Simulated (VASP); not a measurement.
The system is Ca3TiN3.

```
Ca Ti N
1.0
    -0.09539   -0.08567    4.97940
     4.39382   -5.09235    0.00622
     4.40535    5.10199   -0.17474
Ca Ti N
6 2 6
Direct
  0.73064 0.87646 0.10789
  0.75654 0.82350 0.61980
  0.75508 0.40711 0.17213
  0.25706 0.08491 0.90092
  0.22876 0.62033 0.83580
  0.26033 0.18330 0.40394
  0.75760 0.31974 0.68760
  0.22826 0.68445 0.29941
  0.73982 0.13625 0.89099
  0.75187 0.58364 0.80760
  0.73641 0.17322 0.42929
  0.26490 0.87501 0.10589
  0.28953 0.42678 0.17974
  0.24321 0.80529 0.55900
```

| Property | Result |
| --- | --- |
| Program | VASP 6.6.1 |
| Task | relaxation of cell and atoms |
| Functional | PBE |
| Potentials or basis | VASP PAW PBE potentials, release 64 (Ca_sv, Ti_sv, N) |
| Cutoff | 600 eV |
| k mesh | 4 × 4 × 4 |
| Occupations | gaussian, width 0.2 eV |
| Spin | no spin polarisation |

At the start: pressure 7.0 GPa; volume 15.94 Å³/atom.

Task: How do energy, volume and symmetry change on relaxing?

Result: Over 20 steps the energy falls by 123.2 meV/atom and the volume is 16.77 Å³/atom (+5.2 %); space group P1 (No. 1, to 0.1 Å) before, Cmcm (No. 63, to 0.1 Å).

The path:
```csv
step,energy change (eV),largest force (eV/Å),pressure (GPa),volume (Å³)
1,0.0000,2.8873,6.97,223.18
2,-1.0271,2.2643,-3.93,246.26
3,-1.1447,1.4595,-1.89,240.11
4,-1.5508,0.6236,-0.58,238.44
5,-1.5681,0.8820,-0.12,237.99
6,-1.6645,0.4763,-0.57,237.05
7,-1.6649,0.5365,-0.58,236.98
8,-1.6974,0.2736,0.18,234.58
9,-1.6976,0.3404,0.26,234.37
10,-1.7137,0.1390,0.24,234.40
11,-1.7150,0.2405,0.25,234.41
12,-1.7203,0.1470,-0.14,235.40
13,-1.7204,0.1023,-0.11,235.28
14,-1.7227,0.0620,-0.01,235.11
15,-1.7231,0.0875,0.06,235.00
16,-1.7240,0.0647,-0.11,235.12
17,-1.7241,0.0461,-0.07,235.09
18,-1.7245,0.0473,0.03,234.82
19,-1.7245,0.0584,0.04,234.77
20,-1.7247,0.0195,0.03,234.80
```

Final structure:
```xyz
14
Lattice="0.0014 0.0013 5.0207 4.4178 -5.2892 0.0005 4.4222 5.2915 0.0002" Properties=species:S:1:pos:R:3 pbc="T T T"
Ca    4.4015   -4.1929    3.7661
Ca    6.4192   -1.2112    3.7679
Ca    2.4285   -1.1805    3.7657
Ca    4.4382    4.1963    1.2562
Ca    6.4112    1.1855    1.2553
Ca    2.4219    1.2153    1.2554
Ti    4.4300    2.0312    3.7658
Ti    4.4122   -2.0274    1.2563
N     4.4297    3.9482    3.7654
N     6.1843    1.2752    3.7652
N     2.6691    1.2971    3.7659
N     4.4115   -3.9448    1.2555
N     2.6593   -1.2722    1.2529
N     6.1734   -1.2944    1.2567
```

Timing: the PBE cell relaxation behind this (14 atoms in its input) needed 27 min of wall time on 4 MPI ranks of Intel Xeon 6975P-C (Granite Rapids). Launch command: `mpirun -np 4 vasp_std > vasp.out`. The host was shared with other jobs, which can slow a run.
